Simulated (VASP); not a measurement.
CsCl, 2 atoms in the cell. It takes space group I4/mmm (No. 139, tetragonal). Conventional cell: a = 4.964 Å, b = 4.964 Å, c = 6.458 Å, α = 90.00°, β = 90.00°, γ = 90.00°. Within 4.2 Å of Cs (site symmetry 4/mmm) lie 6 Cl at 3.23 to 3.51 Å. Within 4.2 Å of Cl (site symmetry 4/mmm) lie 6 Cs at 3.23 to 3.51 Å.  This cell differs from its parent crystal: strain +0.000 along x and y, -0.080 along z.

```yaml
Program: VASP 6.6.1
Task: single point
Functional: PBEsol
Potentials_or_basis: VASP PAW PBE potentials, release 64 (Cs_sv, Cl)
Cutoff: 500 eV
k_mesh: 6 × 6 × 6
Occupations: gaussian, width 0.05 eV
Spin: no spin polarisation
Dipole_correction: no
Further_INCAR_settings: ALGO = Normal; EDIFF = 1e-06; NBANDS = 15
```

Potentials or basis: VASP PAW PBE potentials, release 64 (Cs_sv, Cl).

Command:

```bash
$ cat potpaw_PBE.64/Cs_sv/POTCAR potpaw_PBE.64/Cl/POTCAR > POTCAR
$ mpirun -np 1 vasp_std > vasp.out
```

Hardware: 1 thread of Intel Xeon 8259CL, on a shared host.

How long does it take, and how much memory?

It took 56 s on 1 thread of Intel Xeon 8259CL, with other jobs on the host, peak memory 0.21 GiB. Counts: scf iterations 13, k points 30.
